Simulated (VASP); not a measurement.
Ti4Bi2Te:

```
Ti Bi Te
1.0
     4.91888    0.00000    0.00000
    -2.45944    4.25988    0.00000
     0.00000    0.00000    8.72053
Ti Bi Te
4 2 1
Cartesian
  0.0000 2.8399 4.3603
  2.4594 1.4200 4.3603
  0.0000 0.0000 2.8479
  0.0000 0.0000 5.8726
  0.0000 2.8399 0.0000
  2.4594 1.4200 0.0000
  0.0000 0.0000 0.0000
```

The cell was generated, and may not be a known phase.

| Item | Value |
| --- | --- |
| Program | VASP 6.6.1 |
| Task | relaxation of cell and atoms |
| Functional | PBE |
| Potentials or basis | VASP PAW PBE potentials, release 64 (Ti_sv, Bi_d, Te) |
| Cutoff | 600 eV |
| k mesh | 4 × 4 × 2 |
| Occupations | gaussian, width 0.2 eV |
| Spin | no spin polarisation |

At the start: pressure 9.4 GPa; volume 26.10 Å³/atom.

**Question.** How do energy, volume and symmetry change on relaxing?

**Answer.** Over 7 steps the energy falls by 487.5 meV/atom and the volume is 26.65 Å³/atom (+2.1 %); space group P6/mmm (No. 191, to 0.1 Å) before and after.

The path:
```csv
step,energy change (eV),largest force (eV/Å),pressure (GPa),volume (Å³)
1,0.0000,1.6406,9.44,182.73
2,-2.3388,1.3098,-7.05,222.83
3,-2.5631,1.3497,-4.76,211.99
4,-3.3092,1.1325,-1.57,193.53
5,-3.3485,1.0580,-0.33,188.64
6,-3.4079,0.2516,0.52,185.97
7,-3.4126,0.0217,0.31,186.54
```

Final structure:
```xyz
7
Lattice="5.4033 0.0000 0.0000 -2.7016 4.6794 0.0000 0.0000 0.0000 7.3778" Properties=species:S:1:pos:R:3 pbc="T T T"
Ti    0.0000    3.1196    3.6889
Ti    2.7016    1.5598    3.6889
Ti    0.0000    0.0000    2.5870
Ti    0.0000    0.0000    4.7908
Bi    0.0000    3.1196    0.0000
Bi    2.7016    1.5598    0.0000
Te    0.0000    0.0000    0.0000
```

Caveat: the k points lie up to 0.43 Å⁻¹ apart in the final cell; a cell axis changed by over 15 % at a fixed basis, so the end point is rough.

Cost: the PBE cell relaxation behind this (7 atoms in its input) took 7.4 min of wall time on one MPI rank of Intel Xeon 6975P-C (Granite Rapids). Launch command: `mpirun -np 1 vasp_std > vasp.out`. The host was shared with other jobs, which can slow a run.
